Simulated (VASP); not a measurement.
# TaTe in VASP: further runs

TaTe is run at these levels: PBEsol; tasks: single point.

All numbers are computed with VASP 6.6.1; they aren't measurements. Logs are shortened: lines on timing, memory, paths and dates and some standing lists are left out, and cuts for length are marked.

### 1 The cell of the first run

The structure is cubic, space group F-43m (No. 216). Conventional cell: a = 6.234 Å, b = 6.234 Å, c = 6.234 Å, α = 90.00°, β = 90.00°, γ = 90.00°. Within 3.6 Å of Ta (site symmetry -43m) lie 4 Te at 2.70 Å. Te (site symmetry -43m) has 4 Ta at 2.70 Å within 3.6 Å.

### 2 Single point, PBEsol, collinear spin (30.28 Å³/atom)

The input, INCAR:

```
SYSTEM = TaTe
PREC     = Accurate       ! precision mode
ENCUT    = 500            ! plane-wave cutoff, eV
EDIFF    = 1E-6           ! SCF threshold, eV
ISMEAR   = 0              ! smearing method
SIGMA    = 0.05           ! smearing width, eV
LREAL    = .FALSE.        ! projectors in reciprocal space
LASPH    = .TRUE.         ! aspherical terms in the spheres
NELM     = 200            ! most SCF steps
ALGO     = Normal         ! electronic algorithm
ISIF     = 2              ! what is computed and relaxed
LWAVE    = .FALSE.        ! write WAVECAR
LCHARG   = .TRUE.         ! write CHGCAR
ISPIN    = 2              ! spin polarisation
MAGMOM   = 1.3 0          ! initial moments
LORBIT   = 11             ! projections on sites
LMAXMIX  = 4              ! l up to which the mixer works
GGA      = PS             ! functional
LELF     = .TRUE.         ! ELF
LVHAR    = .TRUE.       
NBANDS   = 20             ! bands
GGA_COMPAT= .FALSE.
```

The input, KPOINTS:

```
Automatic mesh
0
G
  8 8 8
  0 0 0
```

The input, POSCAR:

```
TaTe
1.0
    0.0000000000      3.1168534336      3.1168534336
    3.1168534336      0.0000000000      3.1168534336
    3.1168534336      3.1168534336      0.0000000000
Ta Te
1 1
Direct
    0.0000000000      0.0000000000      0.0000000000
    0.2500000000      0.2500000000      0.2500000000
```

Potentials or basis: VASP PAW PBE potentials, release 64 (Ta_pv, Te).

Command:

```console
cat potpaw_PBE.64/Ta_pv/POTCAR potpaw_PBE.64/Te/POTCAR > POTCAR
mpirun -np 1 vasp_std > vasp.out
```

OUTCAR:

```text
SYSTEM = TaTe
   PREC = Accurate
   ENCUT = 500
   EDIFF = 1E-6
   ISMEAR = 0
   LREAL = .FALSE.
   LASPH = .TRUE.
   NELM = 200
   ISIF = 2
   ISPIN = 2
   LORBIT = 11
   GGA = PS

 ion  position               nearest neighbor table
   1  0.000  0.000  0.000-   2 2.70   2 2.70   2 2.70   2 2.70
   2  0.250  0.250  0.250-   1 2.70   1 2.70   1 2.70   1 2.70

  LATTYP: Found a face centered cubic cell.
 ALAT       =     6.2337068672

  Lattice vectors:

 A1 = (   0.0000000000,   3.1168534336,   3.1168534336)
 A2 = (   3.1168534336,   0.0000000000,   3.1168534336)
 A3 = (   3.1168534336,   3.1168534336,   0.0000000000)

Analysis of symmetry for initial positions (statically):
=====================================================================
 Subroutine PRICEL returns:
 Original cell was already a primitive cell.

 Routine SETGRP: Setting up the symmetry group for a
 face centered cubic supercell.

 Subroutine GETGRP returns: Found 24 space group operations
 (whereof 24 operations were pure point group operations)
 out of a pool of 48 trial point group operations.

The static configuration has the point symmetry T_d .

Analysis of symmetry for dynamics (positions and initial velocities):
=====================================================================
 Subroutine PRICEL returns:
 Original cell was already a primitive cell.

 Routine SETGRP: Setting up the symmetry group for a
 face centered cubic supercell.

 Subroutine GETGRP returns: Found 24 space group operations
 (whereof 24 operations were pure point group operations)
 out of a pool of 48 trial point group operations.

The dynamic configuration has the point symmetry T_d .

Analysis of structural, dynamic, and magnetic symmetry:
=====================================================================
 Subroutine PRICEL returns:
 Original cell was already a primitive cell.

 Routine SETGRP: Setting up the symmetry group for a
 face centered cubic supercell.

 Subroutine GETGRP returns: Found 24 space group operations
 (whereof 24 operations were pure point group operations)
 out of a pool of 48 trial point group operations.

The overall configuration has the point symmetry T_d .

 Subroutine INISYM returns: Found 24 space group operations
 (whereof 24 operations are pure point group operations),
 and found     1 'primitive' translations

----------------------------------------------------------------------------------------

                                     Primitive cell

  volume of cell :      60.5591

  direct lattice vectors                    reciprocal lattice vectors
     0.000000000  3.116853434  3.116853434    -0.160418194  0.160418194  0.160418194
     3.116853434  0.000000000  3.116853434     0.160418194 -0.160418194  0.160418194
     3.116853434  3.116853434  0.000000000     0.160418194  0.160418194 -0.160418194

  length of vectors
     4.407896398  4.407896398  4.407896398     0.277852463  0.277852463  0.277852463

  position of ions in fractional coordinates (direct lattice)
     0.000000000  0.000000000  0.000000000
     0.250000000  0.250000000  0.250000000

  ion indices of the primitive-cell ions
   primitive index   ion index
                 1           1
                 2           2

----------------------------------------------------------------------------------------

 KPOINTS: Automatic mesh

Automatic generation of k-mesh.
 Grid dimensions read from file:
 generate k-points for:    8    8    8

 Generating k-lattice:

  Cartesian coordinates                     Fractional coordinates (reciprocal lattice)
    -0.020052274  0.020052274  0.020052274     0.125000000  0.000000000  0.000000000
     0.020052274 -0.020052274  0.020052274     0.000000000  0.125000000  0.000000000
     0.020052274  0.020052274 -0.020052274     0.000000000  0.000000000  0.125000000

  Length of vectors
     0.034731558  0.034731558  0.034731558

  Shift w.r.t. Gamma in fractional coordinates (k-lattice)
     0.000000000  0.000000000  0.000000000

 Subroutine IBZKPT returns following result:
 ===========================================

 Found     29 irreducible k-points:

 Following reciprocal coordinates:
            Coordinates               Weight
  0.000000  0.000000  0.000000      1.000000
  0.125000  0.000000  0.000000      8.000000
  0.250000  0.000000  0.000000      8.000000
  0.375000  0.000000  0.000000      8.000000
  0.500000  0.000000  0.000000      4.000000
  0.125000  0.125000  0.000000      6.000000
[... 16 lines left out ...]
  0.500000  0.250000  0.125000     48.000000
 -0.375000  0.250000  0.125000     24.000000
 [... further k-points ...]
   k-points           NKPTS =     29   k-points in BZ     NKDIM =     29   number of bands    NBANDS=     20
   number of dos      NEDOS =    301   number of ions     NIONS =      2
   total plane-waves  NPLWV =  32768
   dimension x,y,z NGX =    32 NGY =   32 NGZ =   32
   dimension x,y,z NGXF=    64 NGYF=   64 NGZF=   64
   ions per type =               1   1
   NGX,Y,Z   is equivalent  to a cutoff of  12.07, 12.07, 12.07 a.u.
   NGXF,Y,Z  is equivalent  to a cutoff of  24.14, 24.14, 24.14 a.u.
 SYSTEM =  TaTe
   PREC   = accura    normal or accurate (medium, high low for compatibility)
   ISTART =      0    job   : 0-new  1-cont  2-samecut
   ICHARG =      2    charge: 1-file 2-atom 10-const
   ISPIN  =      2    spin polarized calculation?
   LNONCOLLINEAR =      F non collinear calculations
   LSORBIT =      F    spin-orbit coupling
   LASPH  =      T    aspherical Exc in radial PAW
   ENCUT  =  500.0 eV  36.75 Ry    6.06 a.u.   8.04  8.04  8.04*2*pi/ulx,y,z
   NELM   =    200;   NELMIN=  2; NELMDL= -5     # of ELM steps
   EDIFF  = 0.1E-05   stopping-criterion for ELM
   LREAL  =      F    real-space projection
   EDIFFG = 0.1E-04   stopping-criterion for IOM
   NSW    =      0    number of steps for IOM
   IBRION =     -1    ionic relax: 0-MD 1-quasi-New 2-CG
   NFREE  =      0    steps in history (QN), initial steepest desc. (CG)
   ISIF   =      2    stress and relaxation
   ISYM   =      2    0-nonsym 1-usesym 2-fastsym
   POTIM  = 0.5000    time-step for ionic-motion
   TEBEG  =    0.0;   TEEND  =   0.0 temperature during run
   PSTRESS=    0.0 pullay stress
   NELECT =      17.0000    total number of electrons
   NUPDOWN=      -1.0000    fix difference up-down
   EMIN   =  10.00;   EMAX   =-10.00  energy-range for DOS
   EFERMI =   0.00;   METHOD = LEGACY
   ISMEAR =     0;   SIGMA  =   0.05  broadening in eV -4-tet -1-fermi 0-gaus
   EFERMI_NEDOS =   21; number of points for ismear=-14 and -15
   IALGO  =     38    algorithm
   IMIX   =      4    mixing-type and parameters
     AMIX     =   0.40;   BMIX     =  1.00
     AMIX_MAG =   1.60;   BMIX_MAG =  1.00
  volume/ion in A,a.u.               =      30.28       204.34
  Fermi-wavevector in a.u.,A,eV,Ry     =   1.071926  2.025646 15.633436  1.149025
  Thomas-Fermi vector in A             =   2.207681
   LORBIT       =     11    0 simple, 1 ext, 2 COOP (PROOUT), +10 PAW based schemes
   GGA     = PS    functional components
   LHFCALC =     F    Hartree Fock is set to
   AEXX    =    0.0000 exact exchange contribution
   IVDW    =     0    specifies the selected vdW correction
   LEPSILON=     F    determine dielectric tensor
   LRPA    =     F    only Hartree local field effects (RPA)
 spin polarized calculation
 Gauss-broadening in eV      SIGMA  =   0.05
  energy-cutoff  :      500.00
  volume of cell :       60.56
 maximum number of plane-waves:      1572
   NGX = 17   NGY = 17   NGZ = 17

 number of electron      16.9999999 magnetization       1.9736063

 Free energy of the ion-electron system (eV)
  ---------------------------------------------------
  ext. energy  EPLUGINS =         0.00000000
  ---------------------------------------------------
  free energy    TOTEN  =       -13.99113084 eV

  energy without entropy =      -13.98675578  energy(sigma->0) =      -13.98894331

 E-fermi :   4.9084     XC(G=0):  -9.6544

 val. band max:        4.9068172861   @ k =   0.3750   0.3750   0.0000
 cond. band min:       4.9174557370   @ k =   0.5000   0.2500   0.1250
 fundamental gap:      0.0106384509
 Fermi energy:         4.9084451613

 spin component 1

 k-point     1 :       0.0000    0.0000    0.0000
  band No.  band energies     occupation
      1     -30.2343      1.00000
      2     -30.2343      1.00000
      3     -30.2343      1.00000
      4      -8.0938      1.00000
      5       0.7299      1.00000
      6       0.7299      1.00000
[... 12 lines left out ...]
     19      15.2031      0.00000
     20      15.2031      0.00000
[... 507 lines left out ...]
 k-point    24 :      -0.3750    0.2500    0.1250
  band No.  band energies     occupation
      1     -30.2571      1.00000
      2     -30.2434      1.00000
      3     -30.2400      1.00000
      4      -7.1587      1.00000
      5      -0.5184      1.00000
      6       0.4607      1.00000
[... 12 lines left out ...]
     19      16.3602      0.00000
     20      17.8698      0.00000

 [... further k-points ...]

 spin component 2

 k-point     1 :       0.0000    0.0000    0.0000
  band No.  band energies     occupation
      1     -29.4243      1.00000
      2     -29.4243      1.00000
      3     -29.4243      1.00000
      4      -7.9093      1.00000
      5       1.1448      1.00000
      6       1.1448      1.00000
[... 12 lines left out ...]
     19      15.6520      0.00000
     20      15.6520      0.00000
[... 507 lines left out ...]
 k-point    24 :      -0.3750    0.2500    0.1250
  band No.  band energies     occupation
      1     -29.4474      1.00000
      2     -29.4334      1.00000
      3     -29.4299      1.00000
      4      -7.0564      1.00000
      5      -0.0651      1.00000
      6       0.8908      1.00000
[... 12 lines left out ...]
     19      16.8806      0.00000
     20      18.3242      0.00000

 [... further k-points ...]

------------------------ aborting loop because EDIFF is reached ----------------------------------------

  FORCE on cell =-STRESS in cart. coord.  units (eV):
  Direction    XX          YY          ZZ          XY          YZ          ZX
  --------------------------------------------------------------------------------------
  -------------------------------------------------------------------------------------
  Total        0.0360878      0.0360878      0.0360878      0.0000000      0.0000000      0.0000000
  in kB        0.9547558      0.9547558      0.9547558      0.0000000      0.0000000      0.0000000
  external PRESSURE =       0.9547558 kB  Pullay stress =       0.0000000 kB

 VOLUME and BASIS-vectors are now :
 -----------------------------------------------------------------------------
  energy-cutoff  :      500.00
  volume of cell :       60.56
      direct lattice vectors                 reciprocal lattice vectors
     0.000000000  3.116853434  3.116853434    -0.160418194  0.160418194  0.160418194
     3.116853434  0.000000000  3.116853434     0.160418194 -0.160418194  0.160418194
     3.116853434  3.116853434  0.000000000     0.160418194  0.160418194 -0.160418194

 POSITION                                       TOTAL-FORCE (eV/Angst)
 -----------------------------------------------------------------------------------
      0.00000      0.00000      0.00000        -0.000000     -0.000000     -0.000000
      1.55843      1.55843      1.55843         0.000000      0.000000      0.000000
 -----------------------------------------------------------------------------------
    total drift:                                0.000000      0.000000      0.000000

  FREE ENERGIE OF THE ION-ELECTRON SYSTEM (eV)
  ---------------------------------------------------
  free  energy   TOTEN  =       -13.9911308356 eV

  energy  without entropy=      -13.9867557788  energy(sigma->0) =      -13.98894331

 total charge

# of ion       s       p       d       tot
------------------------------------------
    1        0.288   6.071   2.462   8.821
    2        1.327   2.109   0.104   3.539
--------------------------------------------------
tot          1.615   8.179   2.566  12.360

 magnetization (x)

# of ion       s       p       d       tot
------------------------------------------
    1        0.046   0.013   1.274   1.333
    2       -0.012  -0.061   0.057  -0.017
--------------------------------------------------
tot          0.034  -0.048   1.331   1.317
```

It took 86 s on 1 thread of Intel Xeon 8481C, shared host; peak memory 0.23 GiB.

What came out:

```yaml
Free_energy: -13.9911 eV
Pressure: 0.1 GPa
Net_moment: 1.97 μB per cell
Site_moments: Ta +1.33; Te -0.02 μB
Valence_electrons_inside_the_program's_atomic_spheres: Ta 8.82; Te 3.54
```

Levels at points of the mesh, in eV from the Fermi level:
Spin up:
```csv
k point,band 7,band 8,band 9,band 10,band 11,band 12
"(0.00, 0.00, 0.00)",-4.18,-0.51,-0.51,0.65,4.27,4.27
"(0.50, 0.00, 0.00)",-3.92,-0.32,-0.23,-0.23,1.97,1.97
"(0.50, 0.50, 0.00)",-3.47,-1.43,-0.84,0.10,0.69,0.69
```
Spin down:
| k point | band 3 | band 4 | band 5 | band 6 | band 7 | band 8 | band 9 | band 10 | band 11 | band 12 |
| --- | --- | --- | --- | --- | --- | --- | --- | --- | --- | --- |
| (0.00, 0.00, 0.00) | -34.33 | -12.82 | -3.76 | -3.76 | -3.76 | 0.82 | 0.82 | 1.17 | 4.78 | 4.78 |
| (0.50, 0.00, 0.00) | -34.34 | -12.09 | -5.23 | -3.49 | -3.49 | 0.52 | 1.05 | 1.05 | 2.62 | 2.62 |
| (0.50, 0.50, 0.00) | -34.34 | -11.83 | -5.48 | -3.18 | -3.18 | -0.78 | 0.32 | 1.53 | 1.53 | 1.56 |

Caveat: the PAW data sets were made with another functional, which shifts forces and pressure a little; spin-orbit coupling is left out, which moves the levels of the heavy elements.

### 3 Single point, PBEsol, collinear spin (30.56 Å³/atom)

This run uses another cell than the first one, of 30.56 Å³/atom.

The input, INCAR:

```
SYSTEM = TaTe
PREC = Accurate
ENCUT = 500
EDIFF = 1E-6
ISMEAR = 0
SIGMA = 0.05
LREAL = .FALSE.
LASPH = .TRUE.
NELM = 200
ALGO = Normal
ISIF = 2
LWAVE = .FALSE.
LCHARG = .TRUE.
ISPIN = 2
MAGMOM = 1.3 0
LORBIT = 11
LMAXMIX = 4
GGA = PS
LELF = .TRUE.
LVHAR = .TRUE.
NBANDS = 20
GGA_COMPAT = .FALSE.
```

The input, KPOINTS:

```
regular mesh
0
G
  8 8 8
  0 0 0
```

The input, POSCAR:

```
TaTe
1.0
    0.0000000000      3.1264295048      3.1264295048
    3.1264295048      0.0000000000      3.1264295048
    3.1264295048      3.1264295048      0.0000000000
Ta Te
1 1
Direct
    0.0000000000      0.0000000000      0.0000000000
    0.2500000000      0.2500000000      0.2500000000
```

Potentials or basis: VASP PAW PBE potentials, release 64 (Ta_pv, Te).

Command:

```console
cat potpaw_PBE.64/Ta_pv/POTCAR potpaw_PBE.64/Te/POTCAR > POTCAR
mpirun -np 1 vasp_std > vasp.out
```

Run time: 76 s. Hardware: 1 thread of Intel Xeon 8481C, shared host; peak memory 0.23 GiB.

The run converged. Its results:

| Quantity | Value |
| --- | --- |
| Free energy | -13.9903 eV |
| Pressure | -0.6 GPa |
| Net moment | 1.98 μB per cell |
| Site moments | Ta +1.34; Te -0.02 μB |
| Valence electrons inside the program's atomic spheres | Ta 8.81; Te 3.53 |

Levels at points of the mesh, in eV from the Fermi level:
Spin up:
```tsv
k point	band 5	band 6	band 7	band 8	band 9	band 10	band 11	band 12	band 13	band 14
(0.00, 0.00, 0.00)	-4.15	-4.15	-4.15	-0.50	-0.50	0.62	4.23	4.23	4.23	5.28
(0.50, 0.00, 0.00)	-5.62	-3.89	-3.89	-0.32	-0.22	-0.22	1.95	1.95	2.59	7.24
(0.50, 0.50, 0.00)	-5.96	-3.46	-3.46	-1.40	-0.84	0.10	0.69	0.69	5.34	5.61
```
Spin down:
| k point | band 5 | band 6 | band 7 | band 8 | band 9 | band 10 |
| --- | --- | --- | --- | --- | --- | --- |
| (0.00, 0.00, 0.00) | -3.74 | -3.74 | -3.74 | 0.83 | 0.83 | 1.14 |
| (0.50, 0.00, 0.00) | -5.20 | -3.47 | -3.47 | 0.52 | 1.05 | 1.05 |
| (0.50, 0.50, 0.00) | -5.44 | -3.17 | -3.17 | -0.76 | 0.33 | 1.52 |

Caveat: the PAW data sets were made with another functional, which shifts forces and pressure a little; spin-orbit coupling is left out, which moves the levels of the heavy elements.

### 4 Single point, PBEsol, collinear spin

This run uses another cell than the first one, of 29.67 Å³/atom.

The input, INCAR:

```
SYSTEM = TaTe
PREC = Accurate ; ENCUT = 520
EDIFF = 1E-6 ; ISMEAR = 0
SIGMA = 0.05 ; LREAL = .FALSE.
LASPH = .TRUE. ; NELM = 150
ALGO = Fast ; ISIF = 2
LWAVE = .FALSE. ; LCHARG = .FALSE.
ISPIN = 2 ; MAGMOM = 1.29 0
LORBIT = 11 ; LMAXMIX = 4
GGA = PS ; NBANDS = 20
```

The input, KPOINTS:

```
Automatic mesh
0
G
  8 8 8
  0 0 0
```

The input, POSCAR:

```
TaTe
1.0
    0.0000000000      3.0545163649      3.1168534336
    3.1168534336      0.0000000000      3.1168534336
    3.1168534336      3.0545163649      0.0000000000
Ta Te
1 1
Direct
    0.0000000000      0.0000000000      0.0000000000
    0.2500000000      0.2500000000      0.2500000000
```

Command:

```console
cat potpaw_PBE.64/Ta_pv/POTCAR potpaw_PBE.64/Te/POTCAR > POTCAR
mpirun -np 1 vasp_std > vasp.out
```

Wall time 2.3 min (1 thread of Oxide Virtual Turin-like, shared host); peak memory 0.26 GiB.

Results (log left out):

| Quantity | Value |
| --- | --- |
| Free energy | -13.9859 eV |
| Pressure | 1.3 GPa |
| Net moment | 1.77 μB per cell |
| Site moments | Ta +1.21; Te -0.01 μB |
| Valence electrons inside the program's atomic spheres | Ta 8.84; Te 3.56 |

Stress tensor (GPa, compression positive):
```
1.34 0.00 0.00
0.00 1.16 0.00
0.00 0.00 1.34
```

Levels at points of the mesh, in eV from the Fermi level:
Spin up:
| k point | band 7 | band 8 | band 9 | band 10 | band 11 | band 12 |
| --- | --- | --- | --- | --- | --- | --- |
| (0.00, 0.00, 0.00) | -4.21 | -0.54 | -0.44 | 0.77 | 4.34 | 4.34 |
| (0.50, 0.00, 0.00) | -3.91 | -0.31 | -0.20 | -0.18 | 2.00 | 2.06 |
| (0.50, 0.50, 0.00) | -3.44 | -1.46 | -0.81 | 0.14 | 0.72 | 0.72 |
| (0.50, 0.00, 0.50) | -3.54 | -1.41 | -0.80 | 0.13 | 0.73 | 0.73 |
Spin down:
```
           k point  band 5  band 6  band 7  band 8  band 9  band 10  band 11  band 12
(0.00, 0.00, 0.00)   -3.85   -3.85   -3.82    0.64    0.78     1.21     4.78     4.78
(0.50, 0.00, 0.00)   -5.33   -3.60   -3.51    0.45    0.95     0.95     2.58     2.63
(0.50, 0.50, 0.00)   -5.61   -3.20   -3.17   -0.91    0.23     1.46     1.47     1.47
(0.50, 0.00, 0.50)   -5.55   -3.27   -3.27   -0.85    0.26     1.44     1.48     1.48
```

Caveat: the PAW data sets were made with another functional, which shifts forces and pressure a little; spin-orbit coupling is left out, which moves the levels of the heavy elements.

### 5 The runs side by side

```csv
cell,cutoff (eV),gap on the mesh (eV),pressure (GPa),moment (μB)
"a = 4.408 Å, angles 60.0°, 2 atoms",500,none,0.1,1.97
"a = 4.421 Å, angles 60.0°, 2 atoms",500,none,-0.6,1.98
"a = 4.364, b = 4.408 Å, angles 59.7, 60.7, 59.7°, 2 atoms",520,none,1.3,1.77
```

Alike in all rows: task single point; level PBEsol; potentials or basis VASP PAW PBE potentials, release 64 (Ta_pv, Te); spin collinear; k mesh 8 × 8 × 8; smearing gaussian 0.05 eV.

Caveats: the PAW data sets were made with another functional, which shifts forces and pressure a little; spin-orbit coupling is left out, which moves the levels of the heavy elements.

Total energies depend on the potentials used, so only differences within one code and one set of settings carry meaning.
